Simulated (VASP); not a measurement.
# MnO (Fm-3m) in VASP: single point with PBE

Aim: the single point of MnO with PBE.

Everything below comes from runs of VASP 6.6.1. Logs are shortened: lines on timing, memory, paths and dates and some standing lists are left out, and cuts for length are marked.

### 1 The cell of the first run

The structure is cubic, space group Fm-3m (No. 225). Conventional cell: a = 4.455 Å, b = 4.455 Å, c = 4.455 Å, α = 90.00°, β = 90.00°, γ = 90.00°. Mn (site symmetry m-3m) has 6 O at 2.23 Å within 2.9 Å. O (site symmetry m-3m) has 6 Mn at 2.23 Å within 2.9 Å.

### 2 Single point, PBE

File INCAR:

```
SYSTEM = MnO
PREC     = Accurate       ! precision mode
ENCUT    = 600            ! plane-wave cutoff, eV
EDIFF    = 1E-6           ! SCF threshold, eV
ISMEAR   = 0              ! smearing method
SIGMA    = 0.204          ! smearing width, eV
LREAL    = .False.        ! projectors in reciprocal space
LASPH    = .True.         ! aspherical terms in the spheres
NELM     = 120            ! most SCF steps
ALGO     = Normal         ! electronic algorithm
ISIF     = 2              ! what is computed and relaxed
LWAVE    = .False.        ! write WAVECAR
LCHARG   = .False.        ! write CHGCAR
GGA      = PE             ! functional
NBANDS   = 16             ! bands
GGA_COMPAT= .False.
```

File KPOINTS:

```
regular mesh
0
Gamma
  13 13 13
  0 0 0
```

File POSCAR:

```
MnO
1.0
    0.0000000000      2.2273220000      2.2273220000
    2.2273220000      0.0000000000      2.2273220000
    2.2273220000      2.2273220000      0.0000000000
Mn O
1 1
Direct
    0.0000000000      0.0000000000      0.0000000000
    0.5000000000      0.5000000000      0.5000000000
```

Potentials or basis: VASP PAW PBE potentials, release 64 (Mn_pv, O).

On the command line:

```
> cat potpaw_PBE.64/Mn_pv/POTCAR potpaw_PBE.64/O/POTCAR > POTCAR
> mpirun -np 1 vasp_std > vasp.out
```

OUTCAR:

```text
SYSTEM = MnO
   PREC = Accurate
   ENCUT = 600
   EDIFF = 1E-6
   ISMEAR = 0
   LREAL = .False.
   LASPH = .True.
   NELM = 120
   ISIF = 2
   GGA = PE

 ion  position               nearest neighbor table
   1  0.000  0.000  0.000-   2 2.23   2 2.23   2 2.23   2 2.23   2 2.23   2 2.23
   2  0.500  0.500  0.500-   1 2.23   1 2.23   1 2.23   1 2.23   1 2.23   1 2.23

  LATTYP: Found a face centered cubic cell.
 ALAT       =     4.4546440000

  Lattice vectors:

 A1 = (   0.0000000000,   2.2273220000,   2.2273220000)
 A2 = (   2.2273220000,   0.0000000000,   2.2273220000)
 A3 = (   2.2273220000,   2.2273220000,   0.0000000000)

Analysis of symmetry for initial positions (statically):
=====================================================================
 Subroutine PRICEL returns:
 Original cell was already a primitive cell.

 Routine SETGRP: Setting up the symmetry group for a
 face centered cubic supercell.

 Subroutine GETGRP returns: Found 48 space group operations
 (whereof 48 operations were pure point group operations)
 out of a pool of 48 trial point group operations.

The static configuration has the point symmetry O_h .

Analysis of symmetry for dynamics (positions and initial velocities):
=====================================================================
 Subroutine PRICEL returns:
 Original cell was already a primitive cell.

 Routine SETGRP: Setting up the symmetry group for a
 face centered cubic supercell.

 Subroutine GETGRP returns: Found 48 space group operations
 (whereof 48 operations were pure point group operations)
 out of a pool of 48 trial point group operations.

The dynamic configuration has the point symmetry O_h .

 Subroutine INISYM returns: Found 48 space group operations
 (whereof 48 operations are pure point group operations),
 and found     1 'primitive' translations

----------------------------------------------------------------------------------------

                                     Primitive cell

  volume of cell :      22.0993

  direct lattice vectors                    reciprocal lattice vectors
     0.000000000  2.227322000  2.227322000    -0.224484830  0.224484830  0.224484830
     2.227322000  0.000000000  2.227322000     0.224484830 -0.224484830  0.224484830
     2.227322000  2.227322000  0.000000000     0.224484830  0.224484830 -0.224484830

  length of vectors
     3.149908980  3.149908980  3.149908980     0.388819131  0.388819131  0.388819131

  position of ions in fractional coordinates (direct lattice)
[... 75 lines left out ...]
   LSORBIT =      F    spin-orbit coupling
   LASPH  =      T    aspherical Exc in radial PAW
   ENCUT  =  600.0 eV  44.10 Ry    6.64 a.u.   6.29  6.29  6.29*2*pi/ulx,y,z
   NELM   =    120;   NELMIN=  2; NELMDL= -5     # of ELM steps
   EDIFF  = 0.1E-05   stopping-criterion for ELM
   LREAL  =      F    real-space projection
   EDIFFG = 0.1E-04   stopping-criterion for IOM
   NSW    =      0    number of steps for IOM
   IBRION =     -1    ionic relax: 0-MD 1-quasi-New 2-CG
   NFREE  =      0    steps in history (QN), initial steepest desc. (CG)
   ISIF   =      2    stress and relaxation
   ISYM   =      2    0-nonsym 1-usesym 2-fastsym
   POTIM  = 0.5000    time-step for ionic-motion
   TEBEG  =    0.0;   TEEND  =   0.0 temperature during run
   PSTRESS=    0.0 pullay stress
   NELECT =      19.0000    total number of electrons
   NUPDOWN=      -1.0000    fix difference up-down
   EMIN   =  10.00;   EMAX   =-10.00  energy-range for DOS
   EFERMI =   0.00;   METHOD = LEGACY
   ISMEAR =     0;   SIGMA  =   0.20  broadening in eV -4-tet -1-fermi 0-gaus
   EFERMI_NEDOS =   21; number of points for ismear=-14 and -15
   IALGO  =     38    algorithm
   IMIX   =      4    mixing-type and parameters
     AMIX     =   0.40;   BMIX     =  1.00
     AMIX_MAG =   1.60;   BMIX_MAG =  1.00
  volume/ion in A,a.u.               =      11.05        74.57
  Fermi-wavevector in a.u.,A,eV,Ry     =   1.556681  2.941701 32.970406  2.423256
  Thomas-Fermi vector in A             =   2.660442
   LORBIT       =      0    0 simple, 1 ext, 2 COOP (PROOUT), +10 PAW based schemes
   GGA     = PE    functional components
   LHFCALC =     F    Hartree Fock is set to
   AEXX    =    0.0000 exact exchange contribution
   IVDW    =     0    specifies the selected vdW correction
   LEPSILON=     F    determine dielectric tensor
   LRPA    =     F    only Hartree local field effects (RPA)
 non-spin polarized calculation
 Gauss-broadening in eV      SIGMA  =   0.20
  energy-cutoff  :      600.00
  volume of cell :       22.10
 maximum number of plane-waves:       751
 NGX is ok and might be reduce to    28
   NGX = 13   NGY = 13   NGZ = 13

 number of electron      18.9999993 magnetization

 Free energy of the ion-electron system (eV)
  ---------------------------------------------------
  ext. energy  EPLUGINS =         0.00000000
  ---------------------------------------------------
  free energy    TOTEN  =       -14.29154576 eV

  energy without entropy =      -14.12961878  energy(sigma->0) =      -14.21058227

 E-fermi :   6.9494     XC(G=0): -11.9758

 val. band max:        6.9461413744   @ k =   0.3077   0.1538   0.0769
 cond. band min:       6.9512531669   @ k =  -0.0769   0.0769   0.0000
 fundamental gap:      0.0051117925
 Fermi energy:         6.9493860785

 k-point     1 :       0.0000    0.0000    0.0000
  band No.  band energies     occupation
      1     -41.1452      2.00000
      2     -41.1452      2.00000
      3     -41.1452      2.00000
      4     -13.1737      2.00000
      5       3.2361      2.00000
      6       3.2361      2.00000
[... 433 lines left out ...]
      3     -41.1574      2.00000
      4     -12.3328      2.00000
      5      -0.2003      2.00000
      6       1.4661      2.00000
[... 8 lines left out ...]
     15      18.6429      0.00000
     16      20.4264      0.00000

 [... further k-points ...]
[... 5 lines left out ...]
  --------------------------------------------------------------------------------------
  -------------------------------------------------------------------------------------
  Total       -4.6072262     -4.6072262     -4.6072262      0.0000000      0.0000000      0.0000000
  in kB     -334.0189427   -334.0189427   -334.0189427      0.0000000      0.0000000      0.0000000
  external PRESSURE =    -334.0189427 kB  Pullay stress =       0.0000000 kB

 VOLUME and BASIS-vectors are now :
 -----------------------------------------------------------------------------
  energy-cutoff  :      600.00
  volume of cell :       22.10
      direct lattice vectors                 reciprocal lattice vectors
     0.000000000  2.227322000  2.227322000    -0.224484830  0.224484830  0.224484830
     2.227322000  0.000000000  2.227322000     0.224484830 -0.224484830  0.224484830
     2.227322000  2.227322000  0.000000000     0.224484830  0.224484830 -0.224484830

 POSITION                                       TOTAL-FORCE (eV/Angst)
 -----------------------------------------------------------------------------------
      0.00000      0.00000      0.00000         0.000000      0.000000      0.000000
      2.22732      2.22732      2.22732        -0.000000     -0.000000     -0.000000
 -----------------------------------------------------------------------------------
    total drift:                                0.000000      0.000000      0.000000

  FREE ENERGIE OF THE ION-ELECTRON SYSTEM (eV)
  ---------------------------------------------------
  free  energy   TOTEN  =       -14.2915457597 eV

  energy  without entropy=      -14.1296187805  energy(sigma->0) =      -14.21058227
```

OSZICAR:

```text
N       E                     dE             d eps       ncg     rms          rms(c)
DAV:   1     0.165726890006E+03    0.16573E+03   -0.12054E+04  2720   0.154E+03
DAV:   2    -0.973539618260E+01   -0.17546E+03   -0.16746E+03  3072   0.388E+02
DAV:   3    -0.171710773717E+02   -0.74357E+01   -0.73624E+01  2816   0.862E+01
DAV:   4    -0.172331438155E+02   -0.62066E-01   -0.62057E-01  3120   0.829E+00
DAV:   5    -0.172339933178E+02   -0.84950E-03   -0.84950E-03  2928   0.956E-01    0.141E+01
DAV:   6    -0.175550614574E+02   -0.32107E+00   -0.28409E+01  3096   0.597E+01    0.213E+01
DAV:   7    -0.144128832544E+02    0.31422E+01   -0.24651E+01  2896   0.487E+01    0.480E+00
DAV:   8    -0.142868751821E+02    0.12601E+00   -0.78050E-01  2720   0.860E+00    0.185E+00
DAV:   9    -0.143018979025E+02   -0.15023E-01   -0.10283E-01  2856   0.275E+00    0.932E-01
DAV:  10    -0.142938955281E+02    0.80024E-02   -0.95535E-03  2832   0.122E+00    0.496E-01
DAV:  11    -0.142918349747E+02    0.20606E-02   -0.70358E-03  3464   0.804E-01    0.156E-01
DAV:  12    -0.142920321548E+02   -0.19718E-03   -0.15050E-03  2976   0.491E-01    0.201E-01
DAV:  13    -0.142915466199E+02    0.48553E-03   -0.66613E-04  3744   0.318E-01    0.243E-02
DAV:  14    -0.142915459443E+02    0.67553E-06   -0.79688E-05  2704   0.840E-02    0.624E-03
DAV:  15    -0.142915457597E+02    0.18465E-06   -0.37938E-06  2784   0.196E-02
   1 F= -.14291546E+02 E0= -.14210582E+02  d E =-.161927E+00
```

Wall time 78 s (1 thread of Intel Xeon 8259CL, shared host); peak memory 0.18 GiB.

What came out:

- Free energy: -14.2915 eV
- Pressure: -33.4 GPa

Caveat: an odd number of electrons without spin polarisation forces a metal; a magnetic or distorted state may lie lower; the run has no spin polarisation; semilocal functionals often make such compounds metallic where correlation or magnetic order opens a gap, which also shifts bond lengths. Spin polarisation is off, so any magnetic state and its effect on volume and gap are missing.
